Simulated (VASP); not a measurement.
# InP (F-43m) in VASP: further runs

Runs on InP. Level: PBE. Tasks: relaxation of cell and atoms, single point.

All numbers are computed with VASP 6.6.1; they aren't measurements. Logs are shortened: lines on timing, memory, paths and dates and some standing lists are left out, and cuts for length are marked.

### Step 1. The cell of the first run

It takes space group F-43m (No. 216, cubic). Conventional cell: a = 5.960 Å, b = 5.960 Å, c = 5.960 Å, α = 90.00°, β = 90.00°, γ = 90.00°. Within 3.4 Å of In (site symmetry -43m) lie 4 P at 2.58 Å. Within 3.4 Å of P (site symmetry -43m) lie 4 In at 2.58 Å.

### Step 2. Relaxation of cell and atoms, PBE

Contents of INCAR:

```
PREC     = Accurate       # precision mode
ENCUT    = 500            # plane-wave cutoff, eV
EDIFF    = 1E-7           # SCF threshold, eV
ISMEAR   = 0              # smearing method
SIGMA    = 0.02           # smearing width, eV
LREAL    = F              # projectors in reciprocal space
LASPH    = T              # aspherical terms in the spheres
NELM     = 120            # most SCF steps
ALGO     = Normal         # electronic algorithm
ISIF     = 3              # what is computed and relaxed
LWAVE    = F              # write WAVECAR
LCHARG   = F              # write CHGCAR
GGA      = PE             # functional
IBRION   = 2              # ionic algorithm
NSW      = 100            # ionic steps
EDIFFG   = -0.002         # ionic threshold
GGA_COMPAT= F            
NELMIN   = 4
```

Contents of KPOINTS:

```
Automatic mesh
0
Gamma
  10 10 10
```

Contents of POSCAR:

```
InP
1.0
    0.0000000000      2.9799784697      2.9799784697
    2.9799784697      0.0000000000      2.9799784697
    2.9799784697      2.9799784697      0.0000000000
In P
1 1
Direct
    0.0000000000      0.0000000000      0.0000000000
    0.2500000000      0.2500000000      0.2500000000
```

Potentials or basis: VASP PAW PBE potentials, release 64 (In_d, P).

The run is started by

```
cat potpaw_PBE.64/In_d/POTCAR potpaw_PBE.64/P/POTCAR > POTCAR
mpirun -np 1 vasp_std > vasp.out
```

OUTCAR:

```text
PREC = Accurate
   ENCUT = 500
   EDIFF = 1E-7
   ISMEAR = 0
   LREAL = F
   LASPH = T
   NELM = 120
   ISIF = 3
   GGA = PE
   IBRION = 2
   NSW = 100
   EDIFFG = -0.002
   NELMIN = 4

 ion  position               nearest neighbor table
   1  0.000  0.000  0.000-   2 2.58   2 2.58   2 2.58   2 2.58
   2  0.250  0.250  0.250-   1 2.58   1 2.58   1 2.58   1 2.58

  LATTYP: Found a face centered cubic cell.
 ALAT       =     5.9599569394

  Lattice vectors:

 A1 = (   0.0000000000,   2.9799784697,   2.9799784697)
 A2 = (   2.9799784697,   0.0000000000,   2.9799784697)
 A3 = (   2.9799784697,   2.9799784697,   0.0000000000)

Analysis of symmetry for initial positions (statically):
=====================================================================
 Subroutine PRICEL returns:
 Original cell was already a primitive cell.

 Routine SETGRP: Setting up the symmetry group for a
 face centered cubic supercell.

 Subroutine GETGRP returns: Found 24 space group operations
 (whereof 24 operations were pure point group operations)
 out of a pool of 48 trial point group operations.

The static configuration has the point symmetry T_d .

Analysis of symmetry for dynamics (positions and initial velocities):
=====================================================================
 Subroutine PRICEL returns:
 Original cell was already a primitive cell.

 Routine SETGRP: Setting up the symmetry group for a
 face centered cubic supercell.

 Subroutine GETGRP returns: Found 24 space group operations
 (whereof 24 operations were pure point group operations)
 out of a pool of 48 trial point group operations.

The dynamic configuration has the point symmetry T_d .

 Subroutine INISYM returns: Found 24 space group operations
 (whereof 24 operations are pure point group operations),
 and found     1 'primitive' translations

----------------------------------------------------------------------------------------

                                     Primitive cell

  volume of cell :      52.9260

  direct lattice vectors                    reciprocal lattice vectors
     0.000000000  2.979978470  2.979978470    -0.167786447  0.167786447  0.167786447
     2.979978470  0.000000000  2.979978470     0.167786447 -0.167786447  0.167786447
     2.979978470  2.979978470  0.000000000     0.167786447  0.167786447 -0.167786447

  length of vectors
     4.214325967  4.214325967  4.214325967     0.290614651  0.290614651  0.290614651

  position of ions in fractional coordinates (direct lattice)
     0.000000000  0.000000000  0.000000000
     0.250000000  0.250000000  0.250000000

  ion indices of the primitive-cell ions
   primitive index   ion index
                 1           1
                 2           2

----------------------------------------------------------------------------------------

 KPOINTS: Automatic mesh

Automatic generation of k-mesh.
 Grid dimensions read from file:
 generate k-points for:   10   10   10

 Generating k-lattice:

  Cartesian coordinates                     Fractional coordinates (reciprocal lattice)
    -0.016778645  0.016778645  0.016778645     0.100000000  0.000000000  0.000000000
     0.016778645 -0.016778645  0.016778645     0.000000000  0.100000000  0.000000000
     0.016778645  0.016778645 -0.016778645     0.000000000  0.000000000  0.100000000

  Length of vectors
     0.029061465  0.029061465  0.029061465

  Shift w.r.t. Gamma in fractional coordinates (k-lattice)
     0.000000000  0.000000000  0.000000000

 Subroutine IBZKPT returns following result:
 ===========================================

 Found     47 irreducible k-points:

 Following reciprocal coordinates:
            Coordinates               Weight
  0.000000  0.000000  0.000000      1.000000
  0.100000  0.000000  0.000000      8.000000
  0.200000  0.000000  0.000000      8.000000
  0.300000  0.000000  0.000000      8.000000
  0.400000  0.000000  0.000000      8.000000
  0.500000  0.000000  0.000000      4.000000
[... 16 lines left out ...]
  0.300000  0.300000  0.000000      6.000000
  0.400000  0.300000  0.000000     24.000000
 [... further k-points ...]
   k-points           NKPTS =     47   k-points in BZ     NKDIM =     47   number of bands    NBANDS=     13
   number of dos      NEDOS =    301   number of ions     NIONS =      2
   total plane-waves  NPLWV =  32768
   dimension x,y,z NGX =    32 NGY =   32 NGZ =   32
   dimension x,y,z NGXF=    64 NGYF=   64 NGZF=   64
   ions per type =               1   1
   NGX,Y,Z   is equivalent  to a cutoff of  12.62, 12.62, 12.62 a.u.
   NGXF,Y,Z  is equivalent  to a cutoff of  25.25, 25.25, 25.25 a.u.
 SYSTEM =  unknown system
   PREC   = accura    normal or accurate (medium, high low for compatibility)
   ISTART =      0    job   : 0-new  1-cont  2-samecut
   ICHARG =      2    charge: 1-file 2-atom 10-const
   ISPIN  =      1    spin polarized calculation?
   LNONCOLLINEAR =      F non collinear calculations
   LSORBIT =      F    spin-orbit coupling
   LASPH  =      T    aspherical Exc in radial PAW
   ENCUT  =  500.0 eV  36.75 Ry    6.06 a.u.   7.68  7.68  7.68*2*pi/ulx,y,z
   NELM   =    120;   NELMIN=  4; NELMDL= -5     # of ELM steps
   EDIFF  = 0.1E-06   stopping-criterion for ELM
   LREAL  =      F    real-space projection
   EDIFFG = -.2E-02   stopping-criterion for IOM
   NSW    =    100    number of steps for IOM
   IBRION =      2    ionic relax: 0-MD 1-quasi-New 2-CG
   NFREE  =      1    steps in history (QN), initial steepest desc. (CG)
   ISIF   =      3    stress and relaxation
   ISYM   =      2    0-nonsym 1-usesym 2-fastsym
   POTIM  = 0.5000    time-step for ionic-motion
   TEBEG  =    0.0;   TEEND  =   0.0 temperature during run
   PSTRESS=    0.0 pullay stress
   NELECT =      18.0000    total number of electrons
   NUPDOWN=      -1.0000    fix difference up-down
   EMIN   =  10.00;   EMAX   =-10.00  energy-range for DOS
   EFERMI =   0.00;   METHOD = LEGACY
   ISMEAR =     0;   SIGMA  =   0.02  broadening in eV -4-tet -1-fermi 0-gaus
   EFERMI_NEDOS =   21; number of points for ismear=-14 and -15
   IALGO  =     38    algorithm
   IMIX   =      4    mixing-type and parameters
     AMIX     =   0.40;   BMIX     =  1.00
     AMIX_MAG =   1.60;   BMIX_MAG =  1.00
  volume/ion in A,a.u.               =      26.46       178.58
  Fermi-wavevector in a.u.,A,eV,Ry     =   1.142727  2.159441 17.766832  1.305825
  Thomas-Fermi vector in A             =   2.279424
   LORBIT       =      0    0 simple, 1 ext, 2 COOP (PROOUT), +10 PAW based schemes
   GGA     = PE    functional components
   LHFCALC =     F    Hartree Fock is set to
   AEXX    =    0.0000 exact exchange contribution
   IVDW    =     0    specifies the selected vdW correction
   LEPSILON=     F    determine dielectric tensor
   LRPA    =     F    only Hartree local field effects (RPA)
 conjugate gradient relaxation of ions
 non-spin polarized calculation
 Gauss-broadening in eV      SIGMA  =   0.02
  energy-cutoff  :      500.00
  volume of cell :       52.93
 maximum number of plane-waves:      1363
   NGX = 15   NGY = 15   NGZ = 15

--------------------------------------- Ionic step        1  -------------------------------------------

 number of electron      18.0000005 magnetization

 Free energy of the ion-electron system (eV)
  ---------------------------------------------------
  ext. energy  EPLUGINS =         0.00000000
  ---------------------------------------------------
  free energy    TOTEN  =        -8.40804532 eV

  energy without entropy =       -8.40804532  energy(sigma->0) =       -8.40804532

------------------------ aborting loop because EDIFF is reached ----------------------------------------

  FORCE on cell =-STRESS in cart. coord.  units (eV):
  Direction    XX          YY          ZZ          XY          YZ          ZX
  --------------------------------------------------------------------------------------
  -------------------------------------------------------------------------------------
  Total       -0.0179590     -0.0179590     -0.0179590      0.0000000      0.0000000      0.0000000
  in kB       -0.5436556     -0.5436556     -0.5436556      0.0000000      0.0000000      0.0000000
  external PRESSURE =      -0.5436556 kB  Pullay stress =       0.0000000 kB
[... 57 lines left out ...]
  energy  without entropy=       -8.4080549186  energy(sigma->0) =       -8.40805492

--------------------------------------- Ionic step        3  -------------------------------------------

 number of electron      18.0000005 magnetization

 Free energy of the ion-electron system (eV)
  ---------------------------------------------------
  ext. energy  EPLUGINS =         0.00000000
  ---------------------------------------------------
  free energy    TOTEN  =        -8.40805562 eV

  energy without entropy =       -8.40805562  energy(sigma->0) =       -8.40805562

 E-fermi :   4.7647     XC(G=0):  -9.0666

 val. band max:        4.6647923115   @ k =   0.0000   0.0000   0.0000
 cond. band min:       5.1084801470   @ k =   0.0000   0.0000   0.0000
 fundamental gap:      0.4436878355
 Fermi energy:         4.7646523604

 k-point     1 :       0.0000    0.0000    0.0000
  band No.  band energies     occupation
      1      -9.4312      2.00000
      2      -9.4312      2.00000
      3      -9.4312      2.00000
      4      -9.3022      2.00000
      5      -9.3022      2.00000
      6      -6.5270      2.00000
      7       4.6648      2.00000
      8       4.6648      2.00000
      9       4.6648      2.00000
     10       5.1085      0.00000
     11       8.7545      0.00000
     12       8.7545      0.00000
     13       8.7545      0.00000
[... 353 lines left out ...]
 k-point    24 :       0.4000    0.3000    0.0000
  band No.  band energies     occupation
      1      -9.5559      2.00000
      2      -9.3667      2.00000
      3      -9.3639      2.00000
      4      -9.3307      2.00000
      5      -9.2798      2.00000
      6      -4.9914      2.00000
      7       0.0513      2.00000
      8       2.6319      2.00000
      9       2.8801      2.00000
     10       6.9628      0.00000
     11       7.6501      0.00000
     12      11.3747      0.00000
     13      12.0114      0.00000

 [... further k-points ...]

------------------------ aborting loop because EDIFF is reached ----------------------------------------

  FORCE on cell =-STRESS in cart. coord.  units (eV):
  Direction    XX          YY          ZZ          XY          YZ          ZX
  --------------------------------------------------------------------------------------
  -------------------------------------------------------------------------------------
  Total        0.0008989      0.0008989      0.0008989     -0.0000000     -0.0000000      0.0000000
  in kB        0.0272383      0.0272383      0.0272383     -0.0000000     -0.0000000      0.0000000
  external PRESSURE =       0.0272383 kB  Pullay stress =       0.0000000 kB
[... 17 lines left out ...]
  FREE ENERGIE OF THE ION-ELECTRON SYSTEM (eV)
  ---------------------------------------------------
  free  energy   TOTEN  =        -8.4080556217 eV

  energy  without entropy=       -8.4080556217  energy(sigma->0) =       -8.40805562

 reached required accuracy - stopping structural energy minimisation
```

It took 64 s on 1 thread of Intel Xeon (Emerald Rapids), shared host; peak memory 0.2 GiB.

Results:

```yaml
Free_energy: -8.4081 eV
Relaxed_volume: 26.44 Å³/atom
Relaxed_cell: a = 4.213 Å, b = 4.213 Å, c = 4.213 Å, α = 60.00°, β = 60.00°, γ = 60.00°
Space_group_after_relaxing_to_0.1_Å: F-43m (No. 216)
Energy_gained_by_relaxing: 0.0 meV/atom
Ionic_steps: 3
Pressure_after_relaxing: 0.0 GPa
Band_gap_on_the_k_mesh: 0.44 eV
```

Final structure:
```
In P
1.0
     0.00000    2.97895    2.97895
     2.97895    0.00000    2.97895
     2.97895    2.97895    0.00000
In P
1 1
Direct
  0.00000 0.00000 0.00000
  0.25000 0.25000 0.25000
```

Caveat: semilocal functionals underestimate gaps, and a narrow one can read as zero; spin-orbit coupling is left out, which moves the levels of the heavy elements.

### Step 3. Single point, PBE

Contents of INCAR:

```
  PREC = Accurate
  ENCUT = 500
  EDIFF = 1E-6
  ISMEAR = 0
  SIGMA = 0.02
  LREAL = False
  LASPH = True
  NELM = 120
  ALGO = Normal
  ISIF = 2
  LWAVE = False
  LCHARG = False
  GGA = PE
  NBANDS = 16
  GGA_COMPAT = False
```

Contents of KPOINTS:

```
regular mesh
0
Gamma
  10 10 10
```

POSCAR is that of step 2.

Potentials or basis: VASP PAW PBE potentials, release 64 (In_d, P).

The run is started by

```
cat potpaw_PBE.64/In_d/POTCAR potpaw_PBE.64/P/POTCAR > POTCAR
mpirun -np 1 vasp_std > vasp.out
```

Wall time 38 s (1 thread of Intel Xeon 8481C, shared host); peak memory 0.19 GiB.

It converged, with:

```
Free energy            : -8.4080 eV
Pressure               : -0.1 GPa
Band gap on the k mesh : 0.44 eV
```

Levels at points of the mesh, in eV from the valence-band top:
| k point | band 6 | band 7 | band 8 | band 9 | band 10 | band 11 | band 12 | band 13 |
| --- | --- | --- | --- | --- | --- | --- | --- | --- |
| (0.00, 0.00, 0.00) | -11.19 | 0.00 | 0.00 | 0.00 | 0.44 | 4.09 | 4.09 | 4.09 |
| (0.50, 0.00, 0.00) | -9.62 | -5.47 | -0.90 | -0.90 | 1.38 | 4.80 | 4.80 | 6.99 |
| (0.50, 0.50, 0.00) | -9.02 | -5.54 | -2.16 | -2.16 | 1.85 | 2.26 | 8.91 | 9.26 |

Caveat: semilocal functionals underestimate gaps, and a narrow one can read as zero; spin-orbit coupling is left out, which moves the levels of the heavy elements.
